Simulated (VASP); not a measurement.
# CSO in VASP: notebook, part 2 of 2

VASP 6.6.1.

**3. Single point, PBE+D3(BJ)**

INCAR

```
PREC = Accurate
ENCUT = 520
EDIFF = 1E-6
ISMEAR = -1
SIGMA = 0.05
LREAL = Auto
LASPH = True
NELM = 100
ALGO = Normal
ISIF = 2
LWAVE = False
LCHARG = False
GGA = PE
IVDW = 12
NBANDS = 120
```

KPOINTS

```
Automatic mesh
0
Gamma
  1 1 1
```

POSCAR

```
CSO
1.0
    9.6420030000      0.0000000000      0.0000000000
    0.0000000000      9.6420030000      0.0000000000
    0.0000000000      0.0000000000      9.6420030000
O C S
12 12 12
Direct
    0.2518563830      0.7128498093     -0.0476457018
    0.5521155718      0.6416612814      0.6334057353
    0.1255133399      0.3525512282      0.3498443218
    0.5672369113      0.5514932945      0.9018872946
    0.8964734817      0.7653803883      0.9732728770
    0.0679215719      0.0307923571      0.3076642893
    0.9952496385      0.5396181685      0.6502798226
    0.8836649397      0.3554033327      0.1724434228
    0.2906346327      0.5589917365      0.4600496391
    0.7211260980     -0.0475005038     -0.0456544143
    0.7634928137      0.6186266484      0.2864964883
    0.4603400352      0.2855941862      0.5625802025
    0.2777742343      0.7596658080      0.0585459266
    0.5271933643      0.7352103085      0.7152040919
    0.1384774512      0.2850548792      0.4512962711
    0.4656086500      0.4918791251      0.8663034019
    0.9668945343      0.8241544833      0.8872741483
    0.1107135105      0.0967018990      0.2177659559
    0.8942021694      0.4846607079      0.6871912402
    0.8470024330      0.3165835978      0.2870150528
    0.3431859542      0.4935903878      0.3735530885
    0.6586390815      0.0586600108     -0.0191557708
    0.7747041771      0.7212609247      0.3543143473
    0.4526860238      0.1910598866      0.4937770710
    0.2963284703      0.8057765591      0.2127358807
    0.5267888840      0.8946481348      0.7352517936
    0.1815494146      0.2066686766      0.5971684514
    0.3310515460      0.4111593825      0.8317670094
    1.0378963790      0.8884357327      0.7596346942
    0.2191868225      0.1778157505      0.1293403456
    0.7861437089      0.3816323227      0.7455089985
    0.7894210363      0.2756792339      0.4337895352
    0.4592199359      0.4173095569      0.2736775751
    0.6122483057      0.2057663745      0.0261978761
    0.7479151375      0.8700163234      0.4268200290
    0.4490664440      0.0784276877      0.3869527939
```

Potentials or basis: VASP PAW PBE potentials, release 64 (O, C, S).

Launch:

```console
$ cat potpaw_PBE.64/O/POTCAR potpaw_PBE.64/C/POTCAR potpaw_PBE.64/S/POTCAR > POTCAR
$ mpirun -np 1 vasp_gam > vasp.out
```

OUTCAR:

```text
PREC = Accurate
   ENCUT = 520
   EDIFF = 1E-6
   ISMEAR = -1
   LREAL = Auto
   LASPH = True
   NELM = 100
   ISIF = 2
   GGA = PE
   IVDW = 12
 IVDW          = 12

 ion  position               nearest neighbor table
   1  0.252  0.713  0.952-  13 1.15
   2  0.552  0.642  0.633-  14 1.22
   3  0.126  0.353  0.350-  15 1.18
[... 388 lines left out ...]
  --------------------------------------------------------------------------------------
  -------------------------------------------------------------------------------------
  Total       3.18825     6.77120     1.21587     4.70787     6.86880     2.12849
  in kB       5.69850    12.10249     2.17318     8.41460    12.27693     3.80435
  external pressure =        6.66 kB  Pullay stress =        0.00 kB

 VOLUME and BASIS-vectors are now :
 -----------------------------------------------------------------------------
  energy-cutoff  :      520.00
  volume of cell :      896.40
      direct lattice vectors                 reciprocal lattice vectors
     9.642003000  0.000000000  0.000000000     0.103712890  0.000000000  0.000000000
     0.000000000  9.642003000  0.000000000     0.000000000  0.103712890  0.000000000
     0.000000000  0.000000000  9.642003000     0.000000000  0.000000000  0.103712890

 POSITION                                       TOTAL-FORCE (eV/Angst)
 -----------------------------------------------------------------------------------
      2.42840      6.87330      9.18260        -0.275833     -0.820455     -2.910328
      5.32350      6.18690      6.10730        -1.056892      0.888577      2.788607
      1.21020      3.39930      3.37320        -0.461521     -0.629837      1.012742
      5.46930      5.31750      8.69600        -0.648106     -0.311417      0.012548
      8.64380      7.37980      9.38430         2.421036      1.214928     -1.636028
      0.65490      0.29690      2.96650        -2.310056     -1.551825      1.790645
[... 28 lines left out ...]
      7.21140      8.38870      4.11540         0.900376     -1.906228     -0.610035
      4.32990      0.75620      3.73100        -0.005635     -2.988400     -2.154892
 -----------------------------------------------------------------------------------
    total drift:                               -0.031436     -0.015667     -0.011289

  FREE ENERGIE OF THE ION-ELECTRON SYSTEM (eV)
  ---------------------------------------------------
  free  energy   TOTEN  =      -236.5547652508 eV

  energy  without entropy=     -236.5547652508  energy(sigma->0) =     -236.55476525
```

stdout:

```text
POSCAR found type information on POSCAR O C S
 POSCAR found :  3 types and      36 ions
 scaLAPACK will be used
 LDA part: xc-table for (Slater+PW92), standard interpolation
 POSCAR, INCAR and KPOINTS ok, starting setup
 FFT: planning ... GRIDC
 FFT: planning ... GRID_SOFT
 FFT: planning ... GRID
 WAVECAR not read
 entering main loop
```

Wall time 3.1 min (1 thread of AMD EPYC 7R43 (Zen 3), shared host); peak memory 0.67 GiB.

What came out:

- Free energy: -236.5548 eV
- Pressure: 0.7 GPa
- Largest force: 5.564 eV/Å
- Band gap on the k mesh: 3.20 eV
- Dispersion energy per atom: -0.093 eV

Forces in eV/Å, atoms in the order of the input:
```
O   -0.276 -0.820 -2.910
O   -1.057  0.889  2.789
O   -0.462 -0.630  1.013
O   -0.648 -0.311  0.013
O    2.421  1.215 -1.636
O   -2.310 -1.552  1.791
O    0.639  1.301 -0.686
O   -0.901 -1.254  3.258
O   -0.986  0.378  0.430
O   -2.306  2.856  0.680
O    0.872  1.091  1.163
O    0.845  4.076  3.692
C    0.134  0.540  3.105
C    1.645 -1.457 -5.000
C    1.119 -0.682  2.766
C    0.511  0.070  0.872
C   -2.670 -2.191  2.111
C    2.714  0.990 -1.372
C    0.394 -1.220  0.547
C    0.317  1.110 -2.842
C    3.830 -1.004 -1.857
C    2.814 -2.518 -0.176
C   -1.737  0.859 -0.544
C    0.314 -1.562 -1.375
S    0.312  0.155 -0.130
S   -0.867  0.855  1.241
S   -2.087  1.306 -2.793
S   -0.122  0.022 -0.082
S    0.594  0.635 -0.549
S   -0.448  0.139 -1.248
S   -0.836 -0.104  0.390
S    0.408  0.005 -0.891
S   -2.416  1.571  1.108
S   -0.650  0.138 -0.108
S    0.900 -1.906 -0.610
S   -0.006 -2.988 -2.155
```

Levels at points of the mesh, in eV from the valence-band top:
```
           k point  band 94  band 95  band 96  band 97  band 98  band 99
(0.00, 0.00, 0.00)    -0.17    -0.10     0.00     3.20     3.71     3.95
```

Caveat: the k points lie up to 0.65 Å⁻¹ apart; the atoms stand as in a frame of molecular dynamics.

**4. Single point, PBE+D3(BJ)**

INCAR

```
PREC = Accurate
ENCUT = 520
EDIFF = 1E-7
ISMEAR = -1
SIGMA = 0.05
LREAL = Auto
LASPH = T
NELM = 100
ALGO = Normal
ISIF = 2
LWAVE = F
LCHARG = F
GGA = PE
IVDW = 12
NBANDS = 120
```

KPOINTS is that of step 3.

POSCAR

```
CSO
1.0
    9.6420030000      0.0000000000      0.0000000000
    0.0000000000      9.6420030000      0.0000000000
    0.0000000000      0.0000000000      9.6420030000
O C S
12 12 12
Direct
    0.2767267341      0.7270481040     -0.0708981319
    0.5141877678      0.6555276948      0.6522399962
    0.1119165800      0.3736671727      0.3716758852
    0.5620512667      0.5534223543      0.9673612423
    0.8827937515      0.7097695365      0.9391617074
    0.0033188125      0.0210329742      0.2810826755
    1.0387883099      0.6182014256      0.6212713271
    0.8382179512      0.3410805825      0.1684504765
    0.2978426785      0.5895870391      0.4630469416
    0.6895558941     -0.1126944267     -0.0230450042
    0.7720906123      0.6339346710      0.2800455466
    0.5022815280      0.2431445002      0.6196637773
    0.2815286409      0.7450837756      0.0498859003
    0.5335613358      0.7749219742      0.6647166569
    0.0962144484      0.3407175874      0.4920554370
    0.4747768695      0.4845155099      0.9103191526
    0.9478632189      0.7848991543      0.8833849149
    0.0955817998      0.0755029842      0.2248495463
    0.9435072775      0.5535156959      0.6629742803
    0.8131090604      0.3001658473      0.2777949768
    0.3797240055      0.5390581189      0.3886225715
    0.6670398256     -0.0041588869      0.0155258197
    0.7677346709      0.7244967669      0.3538891245
    0.4603089213      0.1721011703      0.5338621031
    0.2701824507      0.7712712805      0.1999999378
    0.5407590103      0.9357702959      0.7161478792
    0.0895042244      0.2456958373      0.6294646455
    0.3573531350      0.4096762882      0.8266850778
    1.0145920925      0.9083797215      0.7841420502
    0.2374817763      0.1148827687      0.1019601425
    0.8268406471      0.4336132233      0.6903855973
    0.7828145252      0.2031320671      0.4241234938
    0.4406449573      0.4625491197      0.2681807919
    0.6057558787      0.1558597316      0.0268097822
    0.7090954027      0.8729410269      0.4251087663
    0.4066167579      0.0965463296      0.4063056193
```

Potentials or basis: VASP PAW PBE potentials, release 64 (O, C, S).

Launch:

```console
$ cat potpaw_PBE.64/O/POTCAR potpaw_PBE.64/C/POTCAR potpaw_PBE.64/S/POTCAR > POTCAR
$ mpirun -np 1 vasp_gam > vasp.out
```

OUTCAR:

```text
PREC = Accurate
   ENCUT = 520
   EDIFF = 1E-7
   ISMEAR = -1
   LREAL = Auto
   LASPH = T
   NELM = 100
   ISIF = 2
   GGA = PE
   IVDW = 12
 IVDW          = 12

 ion  position               nearest neighbor table
   1  0.277  0.727  0.929-  13 1.18
   2  0.514  0.656  0.652-  14 1.17
   3  0.112  0.374  0.372-  15 1.21
   4  0.562  0.553  0.967-  16 1.21
   5  0.883  0.710  0.939-  17 1.10
   6  0.003  0.021  0.281-  18 1.17
   7  0.039  0.618  0.621-  19 1.18
   8  0.838  0.341  0.168-  20 1.15
   9  0.298  0.590  0.463-  21 1.17
  10  0.690  0.887  0.977-  22 1.13
  11  0.772  0.634  0.280-  23 1.13
  12  0.502  0.243  0.620-  24 1.15
  13  0.282  0.745  0.050-   1 1.18  25 1.47
  14  0.534  0.775  0.665-   2 1.17  26 1.63
  15  0.096  0.341  0.492-   3 1.21  27 1.61
  16  0.475  0.485  0.910-   4 1.21  28 1.57
  17  0.948  0.785  0.883-   5 1.10  29 1.66
[... 5 lines left out ...]
  23  0.768  0.724  0.354-  11 1.13  35 1.69
  24  0.460  0.172  0.534-  12 1.15  36 1.52
  25  0.270  0.771  0.200-  13 1.47
  26  0.541  0.936  0.716-  14 1.63
  27  0.090  0.246  0.629-  15 1.61
  28  0.357  0.410  0.827-  16 1.57
  29  0.015  0.908  0.784-  17 1.66
  30  0.237  0.115  0.102-  18 1.85
  31  0.827  0.434  0.690-  19 1.63
  32  0.783  0.203  0.424-  20 1.72
  33  0.441  0.463  0.268-  21 1.50
  34  0.606  0.156  0.027-  22 1.66
  35  0.709  0.873  0.425-  23 1.69
  36  0.407  0.097  0.406-  24 1.52

  LATTYP: Found a simple cubic cell.
 ALAT       =     9.6420030000

  Lattice vectors:

 A1 = (   9.6420030000,   0.0000000000,   0.0000000000)
 A2 = (   0.0000000000,   9.6420030000,   0.0000000000)
 A3 = (   0.0000000000,   0.0000000000,   9.6420030000)

Analysis of symmetry for initial positions (statically):
=====================================================================
 Subroutine PRICEL returns:
 Original cell was already a primitive cell.

 Routine SETGRP: Setting up the symmetry group for a
 simple cubic supercell.

 Subroutine GETGRP returns: Found  1 space group operations
 (whereof  1 operations were pure point group operations)
 out of a pool of 48 trial point group operations.

The static configuration has the point symmetry C_1 .

Analysis of symmetry for dynamics (positions and initial velocities):
=====================================================================
 Subroutine PRICEL returns:
 Original cell was already a primitive cell.

 Routine SETGRP: Setting up the symmetry group for a
 simple cubic supercell.

 Subroutine GETGRP returns: Found  1 space group operations
 (whereof  1 operations were pure point group operations)
 out of a pool of 48 trial point group operations.

The dynamic configuration has the point symmetry C_1 .

 Subroutine INISYM returns: Found  1 space group operations
 (whereof  1 operations are pure point group operations),
 and found     1 'primitive' translations

----------------------------------------------------------------------------------------

                                     Primitive cell

  volume of cell :     896.3999

[... 104 lines left out ...]
     0.000000000  0.000000000  0.000000000

 Subroutine IBZKPT returns following result:
 ===========================================

 Found      1 irreducible k-points:

 Following reciprocal coordinates:
            Coordinates               Weight
  0.000000  0.000000  0.000000      1.000000
   k-points           NKPTS =      1   k-points in BZ     NKDIM =      1   number of bands    NBANDS=    120
   number of dos      NEDOS =    301   number of ions     NIONS =     36
   total plane-waves  NPLWV = 373248
   dimension x,y,z NGX =    72 NGY =   72 NGZ =   72
   dimension x,y,z NGXF=   144 NGYF=  144 NGZF=  144
   ions per type =              12  12  12
   NGX,Y,Z   is equivalent  to a cutoff of  12.41, 12.41, 12.41 a.u.
   NGXF,Y,Z  is equivalent  to a cutoff of  24.83, 24.83, 24.83 a.u.
 SYSTEM =  unknown system
   PREC   = accura    normal or accurate (medium, high low for compatibility)
   ISTART =      0    job   : 0-new  1-cont  2-samecut
   ICHARG =      2    charge: 1-file 2-atom 10-const
   ISPIN  =      1    spin polarized calculation?
   LNONCOLLINEAR =      F non collinear calculations
   LSORBIT =      F    spin-orbit coupling
   LASPH  =      T    aspherical Exc in radial PAW
   ENCUT  =  520.0 eV  38.22 Ry    6.18 a.u.  17.93 17.93 17.93*2*pi/ulx,y,z
   NELM   =    100;   NELMIN=  2; NELMDL= -5     # of ELM steps
   EDIFF  = 0.1E-06   stopping-criterion for ELM
   LREAL  =      T    real-space projection
   EDIFFG = 0.1E-05   stopping-criterion for IOM
   NSW    =      0    number of steps for IOM
   IBRION =     -1    ionic relax: 0-MD 1-quasi-New 2-CG
   NFREE  =      0    steps in history (QN), initial steepest desc. (CG)
   ISIF   =      2    stress and relaxation
   ISYM   =      2    0-nonsym 1-usesym 2-fastsym
   POTIM  = 0.5000    time-step for ionic-motion
   TEBEG  =    0.0;   TEEND  =   0.0 temperature during run
   PSTRESS=    0.0 pullay stress
   NELECT =     192.0000    total number of electrons
   NUPDOWN=      -1.0000    fix difference up-down
   EMIN   =  10.00;   EMAX   =-10.00  energy-range for DOS
   EFERMI =   0.00;   METHOD = LEGACY
   ISMEAR =    -1;   SIGMA  =   0.05  broadening in eV -4-tet -1-fermi 0-gaus
   EFERMI_NEDOS =   21; number of points for ismear=-14 and -15
   IALGO  =     38    algorithm
   IMIX   =      4    mixing-type and parameters
     AMIX     =   0.40;   BMIX     =  1.00
     AMIX_MAG =   1.60;   BMIX_MAG =  1.00
  volume/ion in A,a.u.               =      24.90       168.03
  Fermi-wavevector in a.u.,A,eV,Ry     =   0.979508  1.851002 13.053918  0.959436
  Thomas-Fermi vector in A             =   2.110366
   LORBIT       =      0    0 simple, 1 ext, 2 COOP (PROOUT), +10 PAW based schemes
   GGA     = PE    functional components
   LHFCALC =     F    Hartree Fock is set to
   AEXX    =    0.0000 exact exchange contribution
   IVDW    =    12    specifies the selected vdW correction
   LEPSILON=     F    determine dielectric tensor
   LRPA    =     F    only Hartree local field effects (RPA)
 non-spin polarized calculation
  energy-cutoff  :      520.00
  volume of cell :      896.40
 maximum number of plane-waves:     12056
 NGX is ok and might be reduce to    70
   NGX = 35   NGY = 35   NGZ = 35

 number of electron     191.9999985 magnetization

 Free energy of the ion-electron system (eV)
  ---------------------------------------------------
  ext. energy  EPLUGINS =         0.00000000
  ---------------------------------------------------
  free energy    TOTEN  =      -231.62327138 eV

  energy without entropy =     -231.62327138  energy(sigma->0) =     -231.62327138

 E-fermi :  -0.5977     XC(G=0):  -6.7378

 val. band max:       -1.7883800796   @ k =   0.0000   0.0000   0.0000
 cond. band min:       0.9809375587   @ k =   0.0000   0.0000   0.0000
 fundamental gap:      2.7693176382
 Fermi energy:        -0.5976638582

 k-point     1 :       0.0000    0.0000    0.0000
  band No.  band energies     occupation
      1     -25.2896      2.00000
      2     -24.9267      2.00000
      3     -24.8909      2.00000
      4     -24.6956      2.00000
      5     -24.4741      2.00000
      6     -24.1371      2.00000
[... 100 lines left out ...]
    107       2.3739      0.00000
    108       2.4297      0.00000
 [bands above 108 left out]

------------------------ aborting loop because EDIFF is reached ----------------------------------------

 Edisp (eV)   -3.31663

 E8    (eV) :    -1.0291

  FORCE on cell =-STRESS in cart. coord.  units (eV):
  Direction    XX          YY          ZZ          XY          YZ          ZX
  --------------------------------------------------------------------------------------
  -------------------------------------------------------------------------------------
  Total      -3.28279    -0.83041     6.66312    -4.84504    14.31726     2.78473
  in kB      -5.86748    -1.48423    11.90931    -8.65977    25.58991     4.97727
  external pressure =        1.52 kB  Pullay stress =        0.00 kB

 VOLUME and BASIS-vectors are now :
 -----------------------------------------------------------------------------
  energy-cutoff  :      520.00
  volume of cell :      896.40
      direct lattice vectors                 reciprocal lattice vectors
     9.642003000  0.000000000  0.000000000     0.103712890  0.000000000  0.000000000
     0.000000000  9.642003000  0.000000000     0.000000000  0.103712890  0.000000000
     0.000000000  0.000000000  9.642003000     0.000000000  0.000000000  0.103712890

 POSITION                                       TOTAL-FORCE (eV/Angst)
 -----------------------------------------------------------------------------------
      2.66820      7.01020      8.95840         0.402527     -0.072858     -0.262784
      4.95780      6.32060      6.28890         0.484072      0.238073     -0.559120
      1.07910      3.60290      3.58370        -0.748696      0.008496      3.119809
      5.41930      5.33610      9.32730        -1.500917     -1.543177     -0.900950
      8.51190      6.84360      9.05540        -4.214381     -6.343982      4.655953
      0.03200      0.20280      2.71020         0.456186      0.519064      0.152848
[... 28 lines left out ...]
      6.83710      8.41690      4.09890         1.785927     -3.104239     -1.094230
      3.92060      0.93090      3.91760        -0.803479     -1.281232     -1.590365
 -----------------------------------------------------------------------------------
    total drift:                                0.017564     -0.036874      0.008031

  FREE ENERGIE OF THE ION-ELECTRON SYSTEM (eV)
  ---------------------------------------------------
  free  energy   TOTEN  =      -234.9398978434 eV

  energy  without entropy=     -234.9398978433  energy(sigma->0) =     -234.93989784
```

Run time: 3.2 min. Hardware: 1 thread of AMD EPYC 7R43 (Zen 3), shared host; peak memory 0.67 GiB.

What came out:

```
Free energy                : -234.9399 eV
Pressure                   : 0.2 GPa
Largest force              : 11.925 eV/Å
Band gap on the k mesh     : 2.77 eV
Dispersion energy per atom : -0.092 eV
```

Forces in eV/Å, atoms in the order of the input:
```
O    0.403 -0.073 -0.263
O    0.484  0.238 -0.559
O   -0.749  0.008  3.120
O   -1.501 -1.543 -0.901
O   -4.214 -6.344  4.656
O    0.456  0.519  0.153
O   -0.583  0.098  0.531
O    0.369  1.096 -1.294
O    0.289  0.792  1.250
O    1.183 -3.955 -0.359
O    1.132 -4.303 -2.536
O    1.228  1.594  2.543
C   -0.345 -0.622 -4.640
C   -0.523  2.114  1.781
C    0.933 -2.043 -1.816
C    1.041  1.461  0.409
C    5.343  8.443 -6.510
C    3.840  0.266 -4.197
C   -1.384 -2.492 -0.425
C   -1.047 -3.735  4.829
C   -2.455  0.748  1.349
C   -2.703  6.809  0.532
C   -2.726  7.151  3.311
C   -0.430 -0.272 -1.228
S   -0.130  0.802  4.819
S   -0.125 -2.378 -0.972
S    0.400  1.462 -1.413
S    0.371  0.088  0.711
S   -0.860 -2.055  1.933
S   -4.200 -0.606  3.685
S    1.328  2.725  0.038
S    0.585  2.900 -3.654
S    2.395 -1.781 -2.397
S    1.214 -2.728  0.197
S    1.786 -3.104 -1.094
S   -0.803 -1.281 -1.590
```

Caveat: the k points lie up to 0.65 Å⁻¹ apart; the atoms stand as in a frame of molecular dynamics.

**5. Overview**

```tsv
cell	gap on the mesh (eV)	pressure (GPa)	largest force (eV/Å)
as given, atomic positions A	3.25	0.4	4.84
as given, atomic positions B	3.20	0.7	5.56
as given, atomic positions C	2.77	0.2	11.93
```

Alike in all rows: task single point; level PBE+D3(BJ); potentials or basis VASP PAW PBE potentials, release 64 (O, C, S); no spin polarisation; k mesh 1 × 1 × 1; cutoff (eV) 520; smearing fermi-dirac 0.05 eV.

Caveats: all runs use coarse meshes; the atoms stand as in a frame of molecular dynamics.

Absolute energies hang on the potentials; compare differences alone.
